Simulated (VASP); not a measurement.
Runs of VASP 6.6.1 on ZrO2. The structure is cubic, space group Fm-3m (No. 225). The conventional cell has a = 5.089 Å, b = 5.089 Å, c = 5.089 Å, α = 90.00°, β = 90.00°, γ = 90.00°. Zr (site symmetry m-3m) has 8 O at 2.20 Å within 2.9 Å. Within 2.9 Å of O (site symmetry -43m) lie 4 Zr at 2.20 Å and 6 O at 2.54 Å. 

```tsv
level	potentials or basis	spin	k mesh	cutoff (eV)	gap on the mesh (eV)	pressure (GPa)
r2SCAN	VASP PAW PBE potentials, release 64 (Zr_sv, O)	off	6 × 6 × 6	660	(a)	0.0
PBE	VASP PAW PBE potentials, release 64 (Zr_sv, O)	non-collinear, zero start, SOC	6 × 6 × 6	600	-	3.9
PBE	VASP PAW PBE potentials, release 64 (Zr_sv, O)	off	6 × 6 × 6	600	3.35	3.9
LDA	VASP PAW LDA potentials, release 64 (Zr_sv, O)	off	8 × 8 × 8	600	3.23	(b)
```

Alike in all rows: task single point; cell as given; smearing gaussian 0.01 eV.

Question: Fill in the values left out.

Answer: (a) 3.87; (b) -8.9.

Caveats: the cell stands under pressure (at least some runs); the PAW data sets were made with another functional, which shifts forces and pressure a little (at least some runs); the cell stands under tension (at least some runs).

A k mesh can miss the band edges, and rows without SOC leave out spin-orbit coupling on Zr.

Wall time of the runs with 3 atoms in the input: PBE single point, 18 s; LDA single point, 29 s; r2SCAN single point, 62 s; PBE single point with spin-orbit coupling, 87 s. They ran on one MPI rank of Intel Xeon Platinum 8375C (Ice Lake). The times give a sense of scale, and aren't a controlled comparison. The hosts were shared, so the times are rough.
